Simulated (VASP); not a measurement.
# SnH2 (P4/mmm) in VASP: further runs, part 2 of 2

VASP 6.6.1. The steps go on from the part before.

### 3 Relaxation of cell and atoms, PBE

This run uses another cell than the first one, of 14.42 Å³/atom.

INCAR

```
PREC = Accurate
ENCUT = 500
EDIFF = 1E-7
ISMEAR = 0
SIGMA = 0.1
LREAL = False
LASPH = True
NELM = 120
ALGO = Normal
ISIF = 3
LWAVE = False
LCHARG = False
GGA = PE
IBRION = 2
NSW = 90
EDIFFG = -0.04
GGA_COMPAT = False
NELMIN = 4
```

KPOINTS

```
regular mesh
0
Gamma
  6 6 4
```

POSCAR

```
SnH2
1.0
    2.9578788000      0.0000000000      0.0000000000
    0.0000000000      2.9578788000      0.0000000000
    0.0000000000      0.0000000000      4.9435897300
Sn H
1 2
Direct
    0.5000000000      0.5000000000      0.5000000000
    0.0000000000      0.5000000000      0.0000000000
    0.5000000000      0.0000000000      0.0000000000
```

Potentials or basis: VASP PAW PBE potentials, release 64 (Sn_d, H).

Launch:

```bash
$ cat potpaw_PBE.64/Sn_d/POTCAR potpaw_PBE.64/H/POTCAR > POTCAR
$ mpirun -np 1 vasp_std > vasp.out
```

OUTCAR:

```text
PREC = Accurate
   ENCUT = 500
   EDIFF = 1E-7
   ISMEAR = 0
   LREAL = False
   LASPH = True
   NELM = 120
   ISIF = 3
   GGA = PE
   IBRION = 2
   NSW = 90
   EDIFFG = -0.04
   NELMIN = 4

 ion  position               nearest neighbor table
   1  0.500  0.500  0.500-
   2  0.000  0.500  0.000-
   3  0.500  0.000  0.000-

  LATTYP: Found a simple tetragonal cell.
 ALAT       =     2.9578788000
 C/A-ratio  =     1.6713293763

  Lattice vectors:

 A1 = (   2.9578788000,   0.0000000000,   0.0000000000)
 A2 = (   0.0000000000,   2.9578788000,   0.0000000000)
 A3 = (   0.0000000000,   0.0000000000,   4.9435897300)

Analysis of symmetry for initial positions (statically):
=====================================================================
 Subroutine PRICEL returns:
 Original cell was already a primitive cell.

 Routine SETGRP: Setting up the symmetry group for a
 simple tetragonal supercell.

 Subroutine GETGRP returns: Found 16 space group operations
 (whereof 16 operations were pure point group operations)
 out of a pool of 16 trial point group operations.

The static configuration has the point symmetry D_4h.

Analysis of symmetry for dynamics (positions and initial velocities):
=====================================================================
 Subroutine PRICEL returns:
 Original cell was already a primitive cell.

 Routine SETGRP: Setting up the symmetry group for a
 simple tetragonal supercell.

 Subroutine GETGRP returns: Found 16 space group operations
 (whereof 16 operations were pure point group operations)
 out of a pool of 16 trial point group operations.

The dynamic configuration has the point symmetry D_4h.

 Subroutine INISYM returns: Found 16 space group operations
 (whereof 16 operations are pure point group operations),
 and found     1 'primitive' translations

----------------------------------------------------------------------------------------

                                     Primitive cell

  volume of cell :      43.2517

  direct lattice vectors                    reciprocal lattice vectors
     2.957878800  0.000000000  0.000000000     0.338080113  0.000000000  0.000000000
     0.000000000  2.957878800  0.000000000     0.000000000  0.338080113  0.000000000
     0.000000000  0.000000000  4.943589730     0.000000000  0.000000000  0.202282158

  length of vectors
     2.957878800  2.957878800  4.943589730     0.338080113  0.338080113  0.202282158

  position of ions in fractional coordinates (direct lattice)
     0.500000000  0.500000000  0.500000000
     0.000000000  0.500000000  0.000000000
     0.500000000  0.000000000  0.000000000

  ion indices of the primitive-cell ions
   primitive index   ion index
                 1           1
                 2           2
                 3           3

----------------------------------------------------------------------------------------

 KPOINTS: regular mesh

Automatic generation of k-mesh.
 Grid dimensions read from file:
 generate k-points for:    6    6    4

 Generating k-lattice:

  Cartesian coordinates                     Fractional coordinates (reciprocal lattice)
     0.056346686  0.000000000  0.000000000     0.166666667  0.000000000  0.000000000
     0.000000000  0.056346686  0.000000000     0.000000000  0.166666667  0.000000000
     0.000000000  0.000000000  0.050570540     0.000000000  0.000000000  0.250000000

  Length of vectors
     0.056346686  0.056346686  0.050570540

  Shift w.r.t. Gamma in fractional coordinates (k-lattice)
     0.000000000  0.000000000  0.000000000

 Subroutine IBZKPT returns following result:
 ===========================================

 Found     30 irreducible k-points:

 Following reciprocal coordinates:
            Coordinates               Weight
  0.000000  0.000000  0.000000      1.000000
  0.166667  0.000000  0.000000      4.000000
  0.333333  0.000000  0.000000      4.000000
  0.500000  0.000000  0.000000      2.000000
  0.166667  0.166667  0.000000      4.000000
  0.333333  0.166667  0.000000      8.000000
[... 16 lines left out ...]
  0.333333  0.000000  0.500000      4.000000
  0.500000  0.000000  0.500000      2.000000
 [... further k-points ...]
   k-points           NKPTS =     30   k-points in BZ     NKDIM =     30   number of bands    NBANDS=     12
   number of dos      NEDOS =    301   number of ions     NIONS =      3
   total plane-waves  NPLWV =  20736
   dimension x,y,z NGX =    24 NGY =   24 NGZ =   36
   dimension x,y,z NGXF=    48 NGYF=   48 NGZF=   72
   ions per type =               1   2
   NGX,Y,Z   is equivalent  to a cutoff of  13.49, 13.49, 12.11 a.u.
   NGXF,Y,Z  is equivalent  to a cutoff of  26.98, 26.98, 24.21 a.u.
 SYSTEM =  unknown system
   PREC   = accura    normal or accurate (medium, high low for compatibility)
   ISTART =      0    job   : 0-new  1-cont  2-samecut
   ICHARG =      2    charge: 1-file 2-atom 10-const
   ISPIN  =      1    spin polarized calculation?
   LNONCOLLINEAR =      F non collinear calculations
   LSORBIT =      F    spin-orbit coupling
   LASPH  =      T    aspherical Exc in radial PAW
   ENCUT  =  500.0 eV  36.75 Ry    6.06 a.u.   5.39  5.39  9.01*2*pi/ulx,y,z
   NELM   =    120;   NELMIN=  4; NELMDL= -5     # of ELM steps
   EDIFF  = 0.1E-06   stopping-criterion for ELM
   LREAL  =      F    real-space projection
   EDIFFG = -.4E-01   stopping-criterion for IOM
   NSW    =     90    number of steps for IOM
   IBRION =      2    ionic relax: 0-MD 1-quasi-New 2-CG
   NFREE  =      1    steps in history (QN), initial steepest desc. (CG)
   ISIF   =      3    stress and relaxation
   ISYM   =      2    0-nonsym 1-usesym 2-fastsym
   POTIM  = 0.5000    time-step for ionic-motion
   TEBEG  =    0.0;   TEEND  =   0.0 temperature during run
   PSTRESS=    0.0 pullay stress
   NELECT =      16.0000    total number of electrons
   NUPDOWN=      -1.0000    fix difference up-down
   EMIN   =  10.00;   EMAX   =-10.00  energy-range for DOS
   EFERMI =   0.00;   METHOD = LEGACY
   ISMEAR =     0;   SIGMA  =   0.10  broadening in eV -4-tet -1-fermi 0-gaus
   EFERMI_NEDOS =   21; number of points for ismear=-14 and -15
   IALGO  =     38    algorithm
   IMIX   =      4    mixing-type and parameters
     AMIX     =   0.40;   BMIX     =  1.00
     AMIX_MAG =   1.60;   BMIX_MAG =  1.00
  volume/ion in A,a.u.               =      14.42        97.29
  Fermi-wavevector in a.u.,A,eV,Ry     =   1.175205  2.220816 18.791111  1.381108
  Thomas-Fermi vector in A             =   2.311590
   LORBIT       =      0    0 simple, 1 ext, 2 COOP (PROOUT), +10 PAW based schemes
   GGA     = PE    functional components
   LHFCALC =     F    Hartree Fock is set to
   AEXX    =    0.0000 exact exchange contribution
   IVDW    =     0    specifies the selected vdW correction
   LEPSILON=     F    determine dielectric tensor
   LRPA    =     F    only Hartree local field effects (RPA)
 conjugate gradient relaxation of ions
 non-spin polarized calculation
 Gauss-broadening in eV      SIGMA  =   0.10
  energy-cutoff  :      500.00
  volume of cell :       43.25
 maximum number of plane-waves:      1117
 NGX is ok and might be reduce to    24

--------------------------------------- Ionic step        1  -------------------------------------------

 number of electron      15.9999986 magnetization

 Free energy of the ion-electron system (eV)
  ---------------------------------------------------
  ext. energy  EPLUGINS =         0.00000000
  ---------------------------------------------------
  free energy    TOTEN  =        -7.48899188 eV

  energy without entropy =       -7.48222543  energy(sigma->0) =       -7.48560866

 E-fermi :   3.9891     XC(G=0):  -9.3276

 val. band max:        3.9831064453   @ k =   0.5000   0.3333   0.0000
 cond. band min:       3.9944688080   @ k =   0.5000   0.1667   0.0000
 fundamental gap:      0.0113623627
 Fermi energy:         3.9891416011
[... 833 lines left out ...]
  FREE ENERGIE OF THE ION-ELECTRON SYSTEM (eV)
  ---------------------------------------------------
  free  energy   TOTEN  =        -8.2683756663 eV

  energy  without entropy=       -8.2608199139  energy(sigma->0) =       -8.26459779

[... ionic steps 4 to 9 ...]

--------------------------------------- Ionic step       10  -------------------------------------------

 number of electron      16.0000000 magnetization

------------------------ aborting loop because EDIFF is reached ----------------------------------------
[... 69 lines left out ...]
--------------------------------------- Ionic step       12  -------------------------------------------

 number of electron      15.9999998 magnetization

 Free energy of the ion-electron system (eV)
  ---------------------------------------------------
  ext. energy  EPLUGINS =         0.00000000
  ---------------------------------------------------
  free energy    TOTEN  =        -8.82685661 eV

  energy without entropy =       -8.82386122  energy(sigma->0) =       -8.82535892

 E-fermi :   6.0764     XC(G=0): -10.0216

 val. band max:        6.0337885615   @ k =   0.3333   0.3333   0.2500
 cond. band min:       6.1326433338   @ k =   0.0000   0.0000   0.0000
 fundamental gap:      0.0988547722
 Fermi energy:         6.0763844872
[... 390 lines left out ...]
  FREE ENERGIE OF THE ION-ELECTRON SYSTEM (eV)
  ---------------------------------------------------
  free  energy   TOTEN  =        -8.8268566105 eV

  energy  without entropy=       -8.8238612211  energy(sigma->0) =       -8.82535892

 reached required accuracy - stopping structural energy minimisation
```

OSZICAR:

```text
N       E                     dE             d eps       ncg     rms          rms(c)
DAV:   1     0.785747566865E+02    0.78575E+02   -0.83433E+03   728   0.177E+03
DAV:   2    -0.196068604581E+01   -0.80535E+02   -0.77986E+02   736   0.321E+02
DAV:   3    -0.754979100017E+01   -0.55891E+01   -0.55191E+01   888   0.817E+01
[... 133 lines left out ...]
DAV:   3    -0.882687748451E+01    0.18272E-02   -0.34172E-03   940   0.108E+00    0.390E-02
DAV:   4    -0.882685976552E+01    0.17719E-04   -0.38191E-04   780   0.296E-01    0.136E-02
DAV:   5    -0.882685650389E+01    0.32616E-05   -0.14394E-05  1036   0.604E-02    0.443E-03
DAV:   6    -0.882685666131E+01   -0.15742E-06   -0.10867E-06   764   0.118E-02    0.171E-03
DAV:   7    -0.882685661054E+01    0.50772E-07   -0.72288E-08   500   0.390E-03
  12 F= -.88268566E+01 E0= -.88253589E+01  d E =-.165141E-02
```

Wall time 1.8 min (1 thread of Intel Xeon 8481C, shared host); peak memory 0.17 GiB.

What came out:

| Property | Result |
| --- | --- |
| Free energy | -8.8269 eV |
| Relaxed volume | 11.88 Å³/atom |
| Relaxed cell | a = 3.266 Å, b = 3.266 Å, c = 3.342 Å, α = 90.00°, β = 90.00°, γ = 90.00° |
| Space group after relaxing (to 0.1 Å) | P4/mmm (No. 123) |
| Energy gained by relaxing | 446.0 meV/atom |
| Ionic steps | 12 |
| Pressure after relaxing | 0.0 GPa |
| Band gap on the k mesh | zero (bands 8 and 9 overlap by 5.30 eV) |

Stress tensor (GPa, compression positive):
```
 0.25  0.00  0.00
 0.00  0.25  0.00
 0.00  0.00 -0.46
```

The path:
```csv
step,energy change (eV),largest force (eV/Å),pressure (GPa),volume (Å³)
1,0.0000,0.0000,-5.32,43.25
2,-0.2821,0.0000,-4.65,40.26
3,-0.7794,0.0000,9.86,31.35
4,-1.0994,0.0000,8.01,31.70
5,-0.8399,0.0000,17.85,31.80
6,-1.1464,0.0000,11.56,31.94
7,-1.2464,0.0000,8.43,31.89
8,-1.2453,0.0000,8.79,31.91
9,-1.3241,0.0000,2.90,34.11
10,-1.3358,0.0000,-0.39,35.76
11,-1.3362,0.0000,0.05,35.52
12,-1.3379,0.0000,0.01,35.64
```

Final structure:
```
Sn H
1.0
     3.26556    0.00000    0.00000
     0.00000    3.26556    0.00000
     0.00000    0.00000    3.34210
Sn H
1 2
Direct
  0.50000 0.50000 0.50000
  0.00000 0.50000 0.00000
  0.50000 0.00000 0.00000
```

Caveat: the volume moved by over 15 % at a fixed basis, so the end points are rough; spin-orbit coupling is left out, which moves the levels of the heavy elements.

### 4 Single point, PBE

This run uses another cell than the first one, of 14.42 Å³/atom.

INCAR

```
  ALGO = Normal
  EDIFF = 1E-6
  ENCUT = 500
  GGA = PE
  GGA_COMPAT = False
  ISIF = 2
  ISMEAR = 0
  LASPH = True
  LCHARG = True
  LELF = True
  LREAL = False
  LVHAR = True
  LWAVE = False
  NBANDS = 15
  NELM = 120
  PREC = Accurate
  SIGMA = 0.1
```

KPOINTS

```
k-points
0
Gamma
  6 6 4
```

POSCAR is that of step 3.

Launch:

```bash
$ cat potpaw_PBE.64/Sn_d/POTCAR potpaw_PBE.64/H/POTCAR > POTCAR
$ mpirun -np 1 vasp_std > vasp.out
```

Wall time 10 s (1 thread of Intel Xeon 8481C, shared host); peak memory 0.16 GiB.

It converged, with:

| Property | Result |
| --- | --- |
| Free energy | -7.4890 eV |
| Pressure | -5.3 GPa |
| Band gap on the k mesh | zero (bands 8 and 9 overlap by 4.92 eV) |

Stress tensor (GPa, compression positive):
```
 -0.24   0.00   0.00
  0.00  -0.24   0.00
  0.00   0.00 -15.56
```

Levels at points of the mesh, in eV from the Fermi level:
```csv
k point,band 4,band 5,band 6,band 7,band 8,band 9,band 10,band 11,band 12,band 13
"(0.00, 0.00, 0.00)",-21.46,-21.32,-10.28,-4.16,-1.67,3.82,7.12,7.12,11.55,11.72
"(0.50, 0.00, 0.00)",-21.45,-21.36,-6.64,-4.57,-0.62,-0.33,1.38,5.41,10.33,12.62
"(0.50, 0.50, 0.00)",-21.45,-21.16,-2.31,-2.20,-2.20,1.41,1.41,3.63,4.56,8.31
"(0.00, 0.00, 0.50)",-21.46,-21.32,-9.76,-6.60,2.77,3.86,7.37,7.37,7.91,10.59
"(0.50, 0.00, 0.50)",-21.45,-21.36,-6.13,-3.78,-3.11,-2.15,5.23,9.39,10.57,11.43
"(0.50, 0.50, 0.50)",-21.45,-21.16,-2.02,-1.11,-1.11,-0.51,-0.51,2.68,4.34,6.16
```

Caveat: the stress differs along the axes, from -16 to -0 GPa; spin-orbit coupling is left out, which moves the levels of the heavy elements.

### 5 The runs side by side

| task | cell | gap on the mesh (eV) | pressure (GPa) |
| --- | --- | --- | --- |
| single point | a = 3.275, b = 3.275, c = 3.338 Å, 3 atoms | none | -0.1 |
| relaxation of cell and atoms | relaxed from a = 2.958, b = 2.958, c = 4.944 Å, 3 atoms | none | 0.0 |
| single point | a = 2.958, b = 2.958, c = 4.944 Å, 3 atoms | none | -5.3 |

Alike in all rows: level PBE; potentials or basis VASP PAW PBE potentials, release 64 (Sn_d, H); no spin polarisation; k mesh 6 × 6 × 4; cutoff (eV) 500; smearing gaussian 0.1 eV.

Caveats: some runs use coarse meshes; spin-orbit coupling is left out, which moves the levels of the heavy elements; the volume moved by over 15 % at a fixed basis, so the end points are rough (at least some runs); the stress differs along the axes, from -16 to -0 GPa (at least some runs).

Absolute energies hang on the potentials; compare differences alone.

The gap in the log of VASP goes by the Fermi energy; the results here count the filled bands.